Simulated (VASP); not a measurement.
Write the native input for VASP 6.6.1 that does the following.

- Task: single point
- Functional: PBE
- Potentials or basis: VASP PAW PBE potentials, release 64 (Si, C)
- Cutoff: 600 eV
- k mesh: 4 × 4 × 3
- Occupations: gaussian, width 0.2 eV
- Spin: no spin polarisation
- Dipole correction: no
- Further INCAR settings: ALGO = Normal; EDIFF = 1e-06; NBANDS = 23

The structure of Si4C3 lies in POSCAR:

```
Si4C3
1.0
    4.6482699237     -0.0000000032      0.0000000000
   -2.3241349591      4.0255198392      0.0000000000
    0.0000000000      0.0000000000      4.7635598717
Si C
4 3
Direct
    0.1693353278      0.8306646722      0.0809887556
    0.1693353278      0.3386706556      0.0809887556
    0.6613293444      0.8306646722      0.0809887556
    0.6666666667      0.3333333333      0.6488915714
    0.8885702390      0.1114297610      0.4459039572
    0.8885702390      0.7771404781      0.4459039572
    0.2228595219      0.1114297610      0.4459039572
```

The cell was generated, and may not be a known phase.

The input as run:

INCAR

```
PREC = Accurate
ENCUT = 600
EDIFF = 1E-6
ISMEAR = 0
SIGMA = 0.2
LREAL = F
LASPH = T
NELM = 120
ALGO = Normal
ISIF = 2
LWAVE = F
LCHARG = F
GGA = PE
NBANDS = 23
GGA_COMPAT = F
```

KPOINTS

```
Automatic mesh
0
Gamma
  4 4 3
```

Potentials or basis: VASP PAW PBE potentials, release 64 (Si, C).

Run with:

```sh
$ cat potpaw_PBE.64/Si/POTCAR potpaw_PBE.64/C/POTCAR > POTCAR
$ mpirun -np 1 vasp_std > vasp.out
```

It gave:

- Pressure: 0.1 GPa
- Largest force: 0.098 eV/Å
- Band gap on the k mesh: 0.19 eV (least direct gap 1.07 eV)

Caveat: the k points lie up to 0.44 Å⁻¹ apart.

It took 41 s on 1 thread of Intel Xeon 8481C, on a shared host, peak memory 0.23 GiB.
